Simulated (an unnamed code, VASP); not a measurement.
# SnHSeS: VASP beside the unnamed code

The input INCAR:

```
SYSTEM = SnHSeS
PREC = Accurate ; ENCUT = 400
EDIFF = 1E-6 ; ISMEAR = 0
SIGMA = 0.05 ; LREAL = .False.
LASPH = .True. ; NELM = 200
ALGO = Normal ; ISIF = 2
LWAVE = .False. ; LCHARG = .False.
ISPIN = 2 ; MAGMOM = 0 0 0 1
LORBIT = 11 ; LDIPOL = .True.
IDIPOL = 3 ; DIPOL = 0.5 0.5 0.302
GGA = PE ; IVDW = 12
NBANDS = 26 ; GGA_COMPAT = .False.
NELMDL = -8
```

File KPOINTS:

```
regular mesh
0
Gamma
  9 9 1
  0 0 0
```

The input POSCAR:

```
SnHSeS
1.0
    3.6702597540      0.0000000000      0.0000000000
   -1.8351298770      3.1785381854      0.0000000000
    0.0000000000      0.0000000000     20.3330043968
Sn S Se H
1 1 1 1
Direct
    0.0000000000      0.0000000000      0.2826327887
    0.3333333333      0.6666666667      0.3606453947
    0.3333333333      0.6666666667      0.1967244939
    0.5555555556      0.4444444444      0.3680225633
```

Input for the unnamed code:

```yaml
crystal:
  lattice:
    - [3.670259754, 0.0, 0.0]
    - [-1.835129877, 3.1785381854, 0.0]
    - [0.0, 0.0, 20.3330043968]
  atoms:
    - { symbol: Sn, position: [0.0, 0.0, 0.2826327887] }
    - { symbol: S, position: [0.3333333333, 0.6666666667, 0.3606453947] }
    - { symbol: Se, position: [0.3333333333, 0.6666666667, 0.1967244939] }
    - { symbol: H, position: [0.5555555556, 0.4444444444, 0.3680225633], spin: 1.0 }
basis:
  ecutwfc: 420
kpoints:
  mp_grid: { grid: [9, 9, 1] }
hamiltonian:
  xc: pbe
  dispersion: d3bj
scf:
  occupations: { method: gaussian, width: 0.05 }
output:
  forces: true
  eigenvalues: true
  populations: true
magnetization:
  spin_polarized: true
efield:
  axis: 3
  dipole_correction: true
  ramp_width: 0.04
```

Alike in both runs: task single point; functional PBE; dispersion D3(BJ); k mesh 9 × 9 × 1; occupations gaussian, width 0.05 eV; collinear spin.

|  | VASP | unnamed code |
| --- | --- | --- |
| version | VASP 6.6.1 | unnamed code |
| potentials or method | VASP PAW PBE potentials, release 64 (Sn_d, S, Se, H) | scalar-relativistic, plane waves, PAW |
| plane-wave cutoff (eV) | 400 | 420 |
| valence electrons in the cell | 27 | 37 |

```csv
,VASP,unnamed code,unnamed code less VASP
gap on the k mesh at the Fermi level (eV),none,none,-
rms of the force components (eV/Å),1.189,1.182,-0.0073
net moment per atom (μB),0.00,0.00,0.000
```

Atom by atom the forces differ by 0.021 eV/Å (rms over components). A gap of «none» marks a metal or a gap that the smearing closes. VASP's potentials hold 27 valence electrons a cell and the unnamed code's 37, so a difference there can come from the potentials and not from the codes. The unnamed code's warnings: seeded moment not kept, stability check not made.

Cost of the runs:

|  | VASP | unnamed code |
| --- | --- | --- |
| wall time | not given | 46 s |
| run on | 1 core | 1 thread |
| processor | virtual AMD Turin | Arm Neoverse V2 |
| launch command | `mpirun -np 1 vasp_std > vasp.out` | `dft run input.yaml --threads 1 --pin off --max-ram 3072MiB --backend cpu --events-out ev --progress --plain --runs-dir out` |

Each time is that of a single run on a host shared with other jobs, which can slow it. A time includes anything else that the run computed. The unnamed code was a development build. These times show the scale of the cost.
